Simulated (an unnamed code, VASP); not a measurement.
## Ca2SeI2: VASP beside the unnamed code

INCAR

```
SYSTEM = Ca2SeI2
PREC = Accurate
ENCUT = 600
EDIFF = 1E-6
ISMEAR = 0
SIGMA = 0.1
LREAL = .False.
LASPH = .True.
NELM = 60
ALGO = Normal
ISIF = 3
LWAVE = .False.
LCHARG = .False.
GGA = PE
IBRION = 2
NSW = 90
EDIFFG = -0.04
```

KPOINTS

```
regular mesh
0
Gamma
  6 6 2
  0 0 0
```

The input POSCAR:

```
Ca2SeI2
1.0
    4.9659734100      0.0000000000      0.0000000000
   -2.4829867100      4.3006591300      0.0000000000
    0.0000000000      0.0000000000      8.2254723000
Ca Se I
2 1 2
Direct
    0.3333333300      0.6666666700      0.0000000000
    0.6666666700      0.3333333300      0.0000000000
    0.0000000000      0.0000000000      0.0000000000
    0.0000000000      0.0000000000      0.7435712700
    0.0000000000      0.0000000000      0.2564287300
```

Input for the unnamed code:

```yaml
crystal:
  lattice:
    - [4.96597341, 0.0, 0.0]
    - [-2.48298671, 4.30065913, 0.0]
    - [0.0, 0.0, 8.2254723]
  atoms:
    - { symbol: Ca, position: [0.33333333, 0.66666667, 0.0] }
    - { symbol: Ca, position: [0.66666667, 0.33333333, 0.0] }
    - { symbol: Se, position: [0.0, 0.0, 0.0] }
    - { symbol: I, position: [0.0, 0.0, 0.74357127] }
    - { symbol: I, position: [0.0, 0.0, 0.25642873] }
basis:
  ecutwfc: 420
kpoints:
  mp_grid: { grid: [6, 6, 2] }
hamiltonian:
  xc: pbe
scf:
  occupations: { method: gaussian, width: 0.1 }
  lower_state_search: "off"
output:
  forces: true
  stress: true
  eigenvalues: true
relax:
  adjacent_minimum: "off"
  f_tol: 0.04
  max_steps: 70
  cell: { stress_tol: 0.4 }
```

Alike in both runs: task relaxation of cell and atoms; functional PBE; k mesh 6 × 6 × 2; occupations gaussian, width 0.1 eV; no spin polarisation.

|  | VASP | unnamed code |
| --- | --- | --- |
| version | VASP 6.6.1 | unnamed code |
| potentials or method | VASP PAW PBE potentials, release 64 (Ca_sv, Se, I), cutoff 600 eV | scalar-relativistic, plane waves, PAW |
| valence electrons in the cell | 40 | 70 |

VASP gave:

- gap on the k mesh at the Fermi level, each at its own relaxed structure (eV): none
- relaxed volume (Å³/atom): 47.35
- relaxed length of the cell vector where the two differ most in proportion (Å): 5.333

Question: Which values does the unnamed code return?

Answer: gap on the k mesh at the Fermi level, each at its own relaxed structure (eV): none; relaxed volume (Å³/atom): 46.36; relaxed length of the cell vector where the two differ most in proportion (Å): 5.292.

A gap of «none» marks a metal or a gap that the smearing closes. VASP's potentials hold 40 valence electrons a cell and the unnamed code's 70, so a difference there can come from the potentials and not from the codes.

The k mesh is coarse, so the values compare programs but aren't converged. Spin-orbit coupling is off throughout. Noted on VASP's run: the volume moved by over 15 %.

Run times:

- unnamed code: 111 s of wall time on 1 thread of an Arm Neoverse V1, started by `dft run input.yaml --threads 1 --pin off --max-ram 2048MiB --backend cpu --events-out ev --progress --plain --runs-dir out`.

Each run was timed once on a shared host, so it is rough. The unnamed code's time covers its whole relaxation, of 13 steps. The unnamed code was a development build. These times show the scale of the cost.
